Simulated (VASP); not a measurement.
Runs of VASP 6.6.1 on CoSn. The structure is that of space group P6/mmm (No. 191), or close to it. The cells are those of the table. 

| cell | gap on the mesh (eV) | pressure (GPa) |
| --- | --- | --- |
| a = 5.297, b = 5.297, c = 4.569 Å, angles 90.0, 90.0, 120.0°, 6 atoms | none | (a) |
| a = 4.873, b = 4.873, c = 4.569 Å, angles 90.0, 90.0, 120.0°, 6 atoms | none | 19.1 |
| a = 5.720, b = 5.720, c = 3.892 Å, angles 90.0, 90.0, 120.0°, 6 atoms | none | -4.7 |
| a = 5.297, b = 5.297, c = 3.892 Å, angles 90.0, 90.0, 120.0°, 6 atoms | none | 14.1 |

Alike in all rows: task single point; level PBE; potentials or basis VASP PAW PBE potentials, release 64 (Co, Sn_d); no spin polarisation; k mesh 12 × 12 × 12; cutoff (eV) 520; smearing gaussian 0.15 eV.

Estimate the missing entries.

(a) -7.4.

Caveats: spin-orbit coupling is left out, which moves the levels of the heavy elements; the run has no spin polarisation; the cell stands under tension (at least some runs); the cell stands under pressure (at least some runs).

A k mesh can miss the band edges, and the runs leave out spin-orbit coupling on Sn.

A gap of «none» marks levels without a gap at the run's occupations.

Run times: 4 timed runs behind this (PBE single point; inputs of 6 atoms) took 7.8 to 11 min of wall time each, on one MPI rank of AMD EPYC 9R45 (Zen 5) or Intel Xeon Platinum 8375C (Ice Lake). Launch command: `mpirun -np 1 vasp_std > vasp.out`. The hosts were shared, so the times are rough.
